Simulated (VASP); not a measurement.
A run of VASP 6.6.1 is set up as follows.

The input INCAR:

```
ALGO = Normal ; EDIFF = 1E-6
ENCUT = 520 ; GGA = PE
ISIF = 2 ; ISMEAR = -1
LASPH = T ; LCHARG = F
LREAL = F ; LWAVE = F
NBANDS = 27 ; NELM = 60
PREC = Accurate ; SIGMA = 0.01
```

File KPOINTS:

```
k-points
0
Gamma
  6 6 6
```

File POSCAR:

```
Se
1.0
    5.5650285483      3.2129707304      1.4461923599
   -5.5650285483      3.2129707304      1.4461923599
    0.0000000000     -6.4259414609      1.4461923599
Se
6
Direct
    0.2806600000      0.1625100000      0.9181800000
    0.9181800000      0.2806600000      0.1625100000
    0.1625100000      0.9181800000      0.2806600000
    0.7193400000      0.8374900000      0.0818200000
    0.0818200000      0.7193400000      0.8374900000
    0.8374900000      0.0818200000      0.7193400000
```

Potentials or basis: VASP PAW PBE potentials, release 64 (Se).

The run is started by

```bash
$ cat potpaw_PBE.64/Se/POTCAR > POTCAR
$ mpirun -np 1 vasp_std > vasp.out
```

(1) Predict the pressure.

(2) Estimate the largest force.

(3) Predict the band gap on the k mesh.

Results:

(1) 7.0 GPa.

(2) 1.293 eV/Å.

(3) 1.31 eV (least direct gap 1.52 eV).

Caveat: the cell stands under pressure; this functional lacks dispersion, which holds the molecules together, so the pressure and a relaxed volume are unreliable; forces of over 1 eV/Å act on the atoms, so gaps and moduli don't describe the material at rest.

Run time: the PBE single point behind this (6 atoms in its input) took 2.9 min of wall time on one MPI rank of Intel Xeon Platinum 8488C (Sapphire Rapids). The host was shared, so the time is rough.
